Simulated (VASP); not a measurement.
**ZrH2Cl4: single point with PBE**

ZrH2Cl4:

```
Zr H Cl
1.0
     3.53913    0.00000    0.00000
    -1.76956    3.06498    0.00000
     0.00000    0.00000   14.88747
Zr H Cl
1 2 4
Direct
  0.00000 0.00000 0.00000
  0.66667 0.33333 0.28446
  0.66667 0.33333 0.71554
  0.66667 0.33333 0.37073
  0.66667 0.33333 0.62927
  0.33333 0.66667 0.88862
  0.33333 0.66667 0.11138
```

* Program: VASP 6.6.1
* Task: single point
* Functional: PBE
* Potentials or basis: VASP PAW PBE potentials, release 64 (Zr_sv, H, Cl)
* Cutoff: 500 eV
* k mesh: 4 × 4 × 1
* Occupations: gaussian, width 0.15 eV
* Spin: no spin polarisation
* Dipole correction: no
* Further INCAR settings: ALGO = Normal; EDIFF = 1e-06; NBANDS = 30

The pressure is -0.2 GPa, the largest force is 0.132 eV/Å and the band gap on the k mesh is 1.31 eV.

Forces on the atoms (eV/Å):
```
Zr   0.000  0.000  0.000
H    0.000  0.000  0.132
H    0.000  0.000 -0.132
Cl   0.000  0.000 -0.120
Cl   0.000  0.000  0.120
Cl   0.000  0.000  0.002
Cl   0.000  0.000 -0.002
```

Levels at points of the mesh, in eV from the valence-band top:
| k point | band 17 | band 18 | band 19 | band 20 | band 21 | band 22 | band 23 | band 24 | band 25 | band 26 |
| --- | --- | --- | --- | --- | --- | --- | --- | --- | --- | --- |
| (0.00, 0.00, 0.00) | -0.71 | -0.71 | -0.67 | -0.67 | 0.00 | 1.31 | 1.31 | 1.89 | 1.89 | 1.96 |
| (0.50, 0.00, 0.00) | -2.86 | -2.77 | -1.17 | -1.13 | -0.76 | 2.40 | 2.72 | 3.02 | 3.04 | 4.50 |

Run time: 24 s on 1 thread of Intel(R) Xeon(R) Processor (Emerald Rapids), with other jobs on the host, peak memory 0.27 GiB.

Caveat: the k points lie up to 0.51 Å⁻¹ apart; this functional lacks dispersion, which binds layers or chains, so the pressure and a relaxed spacing across them are unreliable. A k mesh can miss the band edges.
